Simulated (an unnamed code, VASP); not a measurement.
HfN: VASP beside the unnamed code

```
Hf N
1.0
     0.00000    2.25600    2.25600
     2.25600    0.00000    2.25600
     2.25600    2.25600    0.00000
Hf N
1 1
Direct
  0.00000 0.00000 0.00000
  0.50000 0.50000 0.50000
```

Alike in both runs: task relaxation of cell and atoms; functional LDA; k mesh 8 × 8 × 8; occupations gaussian, width 0.1 eV; no spin polarisation.

|  | VASP | unnamed code |
| --- | --- | --- |
| version | VASP 6.6.1 | unnamed code |
| potentials or method | VASP PAW LDA potentials, release 64 (Hf_pv, N) | scalar-relativistic, plane waves, PAW |
| plane-wave cutoff (eV) | 600 | 420 |
| valence electrons in the cell | 15 | 31 |

```tsv
	VASP	unnamed code	unnamed code less VASP
gap on the k mesh at the Fermi level, each at its own relaxed structure (eV)	none	none	-
relaxed volume (Å³/atom)	11.12	11.17	+0.052
relaxed length of the cell vector where the two differ most in proportion (Å)	3.157	3.162	+0.0049
```

LDA's correlation is that of Perdew and Zunger in VASP and of Perdew and Wang (1992) in the unnamed code. A gap of «none» marks a metal or a gap that the smearing closes. VASP's potentials hold 15 valence electrons a cell and the unnamed code's 31, so a difference there can come from the potentials and not from the codes.

Spin-orbit coupling is off throughout.

Time and hardware:

|  | VASP | unnamed code |
| --- | --- | --- |
| wall time | not given | 4.9 s |
| run on | 1 core | 1 thread |
| processor | Intel Xeon 8481C | Arm Neoverse V1 |
| launch command | `mpirun -np 1 vasp_std > vasp.out` | `dft run input.yaml --threads 1 --pin off --max-ram 3072MiB --backend cpu --events-out ev --progress --plain --runs-dir out` |

Each time is that of a single run on a shared host, so it is rough. The unnamed code's time covers its whole relaxation, of 4 steps. The unnamed code was a development build. These times show the scale of the cost.
